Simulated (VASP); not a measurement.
Here is a VASP 6.6.1 calculation.

INCAR

```
SYSTEM = Al8N
PREC = Accurate
ENCUT = 520
EDIFF = 1E-6
ISMEAR = 0
SIGMA = 0.1
LREAL = .FALSE.
LASPH = .TRUE.
NELM = 100
ALGO = Normal
ISIF = 2
LWAVE = .FALSE.
LCHARG = .TRUE.
LDIPOL = .TRUE.
IDIPOL = 3
DIPOL = 0.5 0.5 0.416
GGA = PE
LELF = .TRUE.
LVHAR = .TRUE.
LVACPOTAV = .TRUE.
NBANDS = 24
```

The input KPOINTS:

```
regular mesh
0
G
  9 9 1
  0 0 0
```

File POSCAR:

```
Al8N
1.0
    2.8535431553      0.0000000000      0.0000000000
   -1.4267715776      2.4712408633      0.0000000000
    0.0000000000      0.0000000000     31.9749291745
Al N
8 1
Direct
    0.3333333334      0.6666666667      0.1250980097
    0.0000000000      0.0000000000      0.1984481219
    0.6666666666      0.3333333333      0.2717982342
    0.0000000000      0.0000000000      0.3451483464
    0.3333333334      0.6666666667      0.4179223923
    0.0000000000      0.0000000000      0.4916598226
    0.6666666666      0.3333333333      0.5654146322
    0.0000000000      0.0000000000      0.6403432221
    0.1666666667      0.3333333333      0.6894565462
```

Potentials or basis: VASP PAW PBE potentials, release 64 (Al, N).

Run with:

```sh
$ cat potpaw_PBE.64/Al/POTCAR potpaw_PBE.64/N/POTCAR > POTCAR
$ mpirun -np 1 vasp_std > vasp.out
```

What does it give for the largest force?

1.743 eV/Å.

Predict the band gap on the k mesh.

zero (an odd number of electrons rules out a gap without spin polarisation).

Forces on the atoms (eV/Å):
```
Al   0.000 -0.002 -0.083
Al   0.000  0.009  0.046
Al   0.000  0.003  0.028
Al   0.000  0.012 -0.050
Al   0.000  0.000  0.170
Al   0.000 -0.022 -0.080
Al   0.000 -0.014  0.167
Al   0.000 -1.727 -0.239
N    0.000  1.741  0.041
```

Time and hardware: the PBE single point behind this (9 atoms in its input) took 4.4 min of wall time on one MPI rank of Intel Xeon Platinum 8488C (Sapphire Rapids). The host was shared with other jobs, which can slow a run.
